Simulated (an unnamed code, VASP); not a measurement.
## Two plane-wave programs on Se

Contents of INCAR:

```
PREC = Accurate ; ENCUT = 520
EDIFF = 1E-6 ; ISMEAR = -1
SIGMA = 0.1 ; LREAL = F
LASPH = T ; NELM = 60
ALGO = Normal ; ISIF = 2
LWAVE = F ; LCHARG = T
GGA = PE ; LELF = T
LVHAR = T ; NBANDS = 13
```

The input KPOINTS:

```
regular mesh
0
Gamma
  10 10 10
```

POSCAR

```
Se
1.0
    0.0000000000      3.1670468414      3.1670468414
    3.1670468414      0.0000000000      3.1670468414
    3.1670468414      3.1670468414      0.0000000000
Se
2
Direct
    0.1250000000      0.1250000000      0.1250000000
    0.8750000000      0.8750000000      0.8750000000
```

Input for the unnamed code:

```yaml
crystal:
  lattice:
    - [0.0, 3.1670468414, 3.1670468414]
    - [3.1670468414, 0.0, 3.1670468414]
    - [3.1670468414, 3.1670468414, 0.0]
  atoms:
    - { symbol: Se, position: [0.125, 0.125, 0.125] }
    - { symbol: Se, position: [0.875, 0.875, 0.875] }
hamiltonian:
  xc: pbe
  pseudopotentials:
    kind: paw
    paw:
      Se: "pseudopotentials/Se.paw"
basis:
  ecutwfc: 420
  fft_grid_basis: typed
kpoints:
  mp_grid: { grid: [10, 10, 10], shift: [0, 0, 0] }
magnetization:
  spin_polarized: false
scf:
  occupations: { method: fermi_dirac, width: 0.1 }
  lower_state_search: "off"
output:
  stress: true
  write_density: true
  write_potential: true
  elf: true
  volumetric_format: npy
```

Alike in both runs: task single point; functional PBE; k mesh 10 × 10 × 10; occupations fermi-dirac, width 0.1 eV; no spin polarisation.

|  | VASP | unnamed code |
| --- | --- | --- |
| version | VASP 6.6.1 | unnamed code |
| potentials or method | VASP PAW PBE potentials, release 64 (Se) | plane waves (420 eV) with PAW, scalar-relativistic |
| plane-wave cutoff (eV) | 520 | 420 |
| valence electrons in the cell | 12 | 32 |

```csv
,VASP,unnamed code,unnamed code less VASP
pressure (GPa),0.0,0.0,-0.02
```

VASP's potentials hold 12 valence electrons a cell and the unnamed code's 32, so a difference there can come from the potentials and not from the codes.

How long it took:

- unnamed code: 5.2 s of wall time on 1 thread of an Intel Xeon Platinum 8259CL (Skylake/Cascade Lake), started by `dft run input.yaml --threads 1 --pin off --max-ram 3584MiB --backend cpu --events-out ev --progress --plain --runs-dir out`.

Each time is that of a single run on a host shared with other jobs, which can slow it. A run may also have computed things that aren't shown. The unnamed code was a development build. These times show the scale of the cost.
